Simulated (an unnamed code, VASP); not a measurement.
# TaN in VASP and in the unnamed code

The input INCAR:

```
SYSTEM = TaN
ALGO = Fast
EDIFF = 1E-7
ENCUT = 520
GGA = PS
ISIF = 2
ISMEAR = 0
LASPH = .True.
LCHARG = .False.
LREAL = Auto
LWAVE = .False.
NBANDS = 96
NELM = 60
PREC = Accurate
SIGMA = 0.1
```

The input KPOINTS:

```
k-points
0
Gamma
  12 6 1
  0 0 0
```

POSCAR

```
TaN
1.0
    2.8894657411      0.0000000000      0.0000000000
    0.0000000000      5.8607958163      0.0000000000
    0.0000000000      0.0000000000     26.6776367642
Ta N
10 10
Direct
    0.5000000000      0.0000000000      0.2811343473
    0.5000000000      0.5000000000      0.2811343473
    0.0000000000      0.0000000000      0.3749339128
    0.0000000000      0.5000000000      0.3749339128
    0.5000000000      0.0000000000      0.4687334782
    0.5000000000      0.5000000000      0.4687334782
    0.0000000000      0.0000000000      0.5625330436
    0.0000000000      0.5000000000      0.5625330436
    0.5000000000      0.0000000000      0.6563326091
    0.5000000000      0.5000000000      0.6563326091
    0.0000000000      0.7500000000      0.3124008691
    0.5000000000      0.2500000000      0.3436673909
    0.5000000000      0.7500000000      0.4062004346
    0.0000000000      0.2500000000      0.4374669564
    0.0000000000      0.7500000000      0.5000000000
    0.5000000000      0.2500000000      0.5312665218
    0.5000000000      0.7500000000      0.5937995654
    0.0000000000      0.2500000000      0.6250660872
    0.0000000000      0.7500000000      0.6875991309
    0.5000000000      0.2500000000      0.7188656527
```

Input for the unnamed code:

```yaml
crystal:
  lattice:
    - [2.8894657411, 0.0, 0.0]
    - [0.0, 5.8607958163, 0.0]
    - [0.0, 0.0, 26.6776367642]
  atoms:
    - { symbol: Ta, position: [0.5, 0.0, 0.2811343473] }
    - { symbol: Ta, position: [0.5, 0.5, 0.2811343473] }
    - { symbol: "N", position: [0.0, 0.75, 0.3124008691] }
    - { symbol: "N", position: [0.5, 0.25, 0.3436673909] }
    - { symbol: Ta, position: [0.0, 0.0, 0.3749339128] }
    - { symbol: Ta, position: [0.0, 0.5, 0.3749339128] }
    - { symbol: "N", position: [0.5, 0.75, 0.4062004346] }
    - { symbol: "N", position: [0.0, 0.25, 0.4374669564] }
    - { symbol: Ta, position: [0.5, 0.0, 0.4687334782] }
    - { symbol: Ta, position: [0.5, 0.5, 0.4687334782] }
    - { symbol: "N", position: [0.0, 0.75, 0.5] }
    - { symbol: "N", position: [0.5, 0.25, 0.5312665218] }
    - { symbol: Ta, position: [0.0, 0.0, 0.5625330436] }
    - { symbol: Ta, position: [0.0, 0.5, 0.5625330436] }
    - { symbol: "N", position: [0.5, 0.75, 0.5937995654] }
    - { symbol: "N", position: [0.0, 0.25, 0.6250660872] }
    - { symbol: Ta, position: [0.5, 0.0, 0.6563326091] }
    - { symbol: Ta, position: [0.5, 0.5, 0.6563326091] }
    - { symbol: "N", position: [0.0, 0.75, 0.6875991309] }
    - { symbol: "N", position: [0.5, 0.25, 0.7188656527] }
basis:
  ecutwfc: 420
kpoints:
  mp_grid: { grid: [12, 6, 1] }
hamiltonian:
  xc: pbesol
scf:
  occupations: { method: gaussian, width: 0.1 }
output:
  forces: true
  stress: true
  eigenvalues: true
```

Alike in both runs: task single point; functional PBEsol; k mesh 12 × 6 × 1; occupations gaussian, width 0.1 eV; no spin polarisation.

|  | VASP | unnamed code |
| --- | --- | --- |
| version | VASP 6.6.1 | unnamed code |
| potentials or method | VASP PAW PBE potentials, release 64 (Ta_pv, N) | scalar-relativistic, plane waves, PAW |
| plane-wave cutoff (eV) | 520 | 420 |
| valence electrons in the cell | 160 | 180 |

|  | VASP | unnamed code | unnamed code less VASP |
| --- | --- | --- | --- |
| gap on the k mesh at the Fermi level (eV) | none | none | - |
| rms of the force components (eV/Å) | 1.181 | 1.185 | +0.0040 |

VASP's potentials were made for PBE, not for PBEsol. A gap of «none» marks a metal or a gap that the smearing closes. VASP's potentials hold 160 valence electrons a cell and the unnamed code's 180, so a difference there can come from the potentials and not from the codes.

Neither program's run includes spin-orbit coupling.

How long it took:

- unnamed code: 47 s of wall time on 2 threads of an Intel Xeon 6975P-C (Granite Rapids), started by `dft run input.yaml --threads 2 --pin off --max-ram 5120MiB --backend cpu --events-out ev --progress --plain --runs-dir out`.

Each run was timed once on a shared host, so it is rough. A time includes anything else that the run computed. The unnamed code was a development build. These times show the scale of the cost.
